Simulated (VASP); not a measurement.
A run of VASP 6.6.1 is set up as follows.

INCAR

```
PREC = Accurate ; ENCUT = 520
EDIFF = 1E-6 ; ISMEAR = -1
SIGMA = 0.05 ; LREAL = Auto
LASPH = T ; NELM = 80
ALGO = Normal ; ISIF = 2
LWAVE = F ; LCHARG = F
GGA = PE ; IVDW = 12
NBANDS = 70
```

Contents of KPOINTS:

```
Automatic mesh
0
Gamma
  2 2 2
```

The input POSCAR:

```
Na16H
1.0
    8.4600000000      0.0000000000      0.0000000000
    0.0000000000      8.4600000000      0.0000000000
    0.0000000000      0.0000000000      8.4600000000
Na H
16 1
Direct
    0.0063537825     -0.0004416076      0.0008351064
    0.4906148936     -0.0004381797      0.0051907801
    0.0242742317      0.4995903073     -0.0094917258
   -0.0149251773     -0.0004180851      0.5065217494
    0.2454776596      0.2446343972      0.2674949173
    0.4727203310      0.4996027187     -0.0052137116
    0.5119460993     -0.0004145390      0.5021393617
    0.7509600473      0.2527080378      0.2397004728
   -0.0038420804      0.4996073286      0.5009273050
    0.2454788416      0.7545949173      0.2675108747
    0.2501087470      0.2480360520      0.7449234043
    0.5006321513      0.4996153664      0.4960673759
    0.7509618203      0.7464644208      0.2397079196
    0.7469205674      0.2558176123      0.7582289598
    0.2501267139      0.7511751773      0.7449315603
    0.7469268322      0.7433634752      0.7582290780
    0.2492712766      0.4997114657      0.8417079196
```

Potentials or basis: VASP PAW PBE potentials, release 64 (Na_pv, H).

Command:

```console
$ cat potpaw_PBE.64/Na_pv/POTCAR potpaw_PBE.64/H/POTCAR > POTCAR
$ mpirun -np 1 vasp_std > vasp.out
```

(1) Predict the pressure.

(2) Estimate the largest force.

(3) Predict the dispersion energy per atom.

Results:

(1) -0.8 GPa.

(2) 0.018 eV/Å.

(3) -0.146 eV.

Caveat: the k points lie up to 0.37 Å⁻¹ apart, too coarse for converged energies and pressures of a metal.

Cost: the PBE+D3(BJ) single point behind this (17 atoms in its input) took 4.6 min on one MPI rank of Intel Xeon 8259CL. The host was shared, so the time is rough.
